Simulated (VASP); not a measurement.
Here is a VASP 6.6.1 calculation.

The input INCAR:

```
ALGO     = Normal         # electronic algorithm
EDIFF    = 1E-6           # SCF threshold, eV
ENCUT    = 600            # plane-wave cutoff, eV
GGA      = PE             # functional
GGA_COMPAT= F            
ISIF     = 2              # what is computed and relaxed
ISMEAR   = -1             # smearing method
LASPH    = T              # aspherical terms in the spheres
LCHARG   = T              # write CHGCAR
LELF     = T              # ELF
LREAL    = F              # projectors in reciprocal space
LVHAR    = T            
LWAVE    = F              # write WAVECAR
NBANDS   = 42             # bands
NELM     = 120            # most SCF steps
PREC     = Accurate       # precision mode
SIGMA    = 0.05           # smearing width, eV
```

KPOINTS

```
k-points
0
Gamma
  12 12 4
```

File POSCAR:

```
Co
1.0
    2.4705617809      0.0000000000      0.0000000000
   -1.2352808905      2.1395692639      0.0000000000
    0.0000000000      0.0000000000      8.0882338000
Co
4
Direct
    0.6666666667      0.3333333333      0.7500000000
    0.0000000000      0.0000000000      0.5000000000
    0.3333333333      0.6666666667      0.2500000000
    0.0000000000      0.0000000000      0.0000000000
```

Potentials or basis: VASP PAW PBE potentials, release 64 (Co_sv).

Launch:

```console
$ cat potpaw_PBE.64/Co_sv/POTCAR > POTCAR
$ mpirun -np 1 vasp_std > vasp.out
```

**Question.** What does it give for the band gap on the k mesh?

**Answer.** Zero (band 34 reaches 12.60 eV, above the bottom of band 35 at 11.47 eV).

**Question.** What does it give for the pressure?

**Answer.** -12.0 GPa.

Stress tensor (GPa, compression positive):
```
-11.53   0.00   0.00
  0.00 -11.53   0.00
  0.00   0.00 -13.07
```

Caveat: the run has no spin polarisation. Spin polarisation is off, so any magnetic state and its effect on volume and gap are missing.

The PBE single point behind this (4 atoms in its input) took 2 min on one MPI rank of Intel Xeon Platinum 8259CL (Skylake/Cascade Lake). The host was shared with other jobs.
